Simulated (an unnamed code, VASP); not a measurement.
TePtS in VASP and in the unnamed code

```
CELL_PARAMETERS angstrom
3.77339 0.00000 0.00000
-1.88669 3.26785 0.00000
0.00000 0.00000 30.10577
ATOMIC_POSITIONS crystal
Pt 0.00000 0.00000 0.30152
S 0.33333 0.66667 0.34150
Te 0.66667 0.33333 0.25382
```

Alike in both runs: task single point; functional PBE; k mesh 12 × 12 × 1; occupations fermi-dirac, width 0.02 eV; no spin polarisation.

|  | VASP | unnamed code |
| --- | --- | --- |
| version | VASP 6.6.1 | unnamed code |
| potentials or method | VASP PAW PBE potentials, release 64 (Pt, S, Te) | plane waves, PAW |
| plane-wave cutoff (eV) | 520 | 420 |
| valence electrons in the cell | 22 | 40 |

|  | VASP | unnamed code | unnamed code less VASP |
| --- | --- | --- | --- |
| gap on the k mesh at the Fermi level (eV) | 0.96 | 0.95 | -0.005 |
| rms of the force components (eV/Å) | 0.102 | 0.112 | +0.0102 |

Atom by atom the forces differ by 0.015 eV/Å (rms over components). VASP's potentials hold 22 valence electrons a cell and the unnamed code's 40, so a difference there can come from the potentials and not from the codes.

Spin-orbit coupling is off throughout.

Cost of the runs:

- unnamed code: 4.5 s of wall time on 4 threads of an Intel Xeon Platinum 8581C (Emerald Rapids), started by `dft run input.yaml --threads 4 --pin off --max-ram 5529MiB --backend cpu --events-out ev --progress --plain --runs-dir out`.

Each run was timed once on a shared host, so it is rough. A time includes anything else that the run computed. The unnamed code was a development build.
